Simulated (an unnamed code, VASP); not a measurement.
# Al2GaP2 in VASP and in the unnamed code

```
Al Ga P
1.0
    -1.97257    1.97257    6.43317
     1.97257   -1.97257    6.43317
     1.97257    1.97257   -6.43317
Al Ga P
2 1 2
Cartesian
  0.0000 1.9726 3.2166
  1.9726 0.0000 3.2166
  0.0000 0.0000 0.0000
  0.0000 0.0000 8.2019
  0.0000 0.0000 4.6645
```

Change from the starting cell: species swapped into the TlCu2S2 type (I4/mmm, No. 139).

Alike in both runs: functional PBE; k mesh 14 × 14 × 14; occupations gaussian, width 0.1 eV; no spin polarisation.

The unnamed code relaxed the structure, and its values are those at the end. VASP's run is a single point on that final structure, the one shown.

|  | VASP | unnamed code |
| --- | --- | --- |
| version | VASP 6.6.1 | unnamed code |
| potentials or method | VASP PAW PBE potentials, release 64 (Al, Ga_d, P) | scalar-relativistic, plane waves, PAW |
| plane-wave cutoff (eV) | 520 | 420 |
| valence electrons in the cell | 29 | 29 |

|  | VASP | unnamed code | unnamed code less VASP |
| --- | --- | --- | --- |
| gap on the k mesh at the Fermi level (eV) | none | none | - |
| pressure (GPa) | -0.1 | 0.0 | +0.08 |
| rms of the force components (eV/Å) | 0.005 | 0.000 | -0.0047 |

A gap of «none» marks a metal or a gap that the smearing closes.

How long it took:

|  | VASP | unnamed code |
| --- | --- | --- |
| wall time | not given | 135 s |
| run on | 1 core | 1 thread |
| processor | Intel Xeon 8259CL | Arm Neoverse V1 |
| launch command | `mpirun -np 1 vasp_std > vasp.out` | `dft run input.yaml --threads 1 --pin off --max-ram 2560MiB --backend cpu --events-out ev --progress --plain --runs-dir out` |

Each time is that of a single run on a shared host, so it is rough. The unnamed code's time covers its whole relaxation, of 4 steps. The unnamed code was a development build. These times show the scale of the cost.
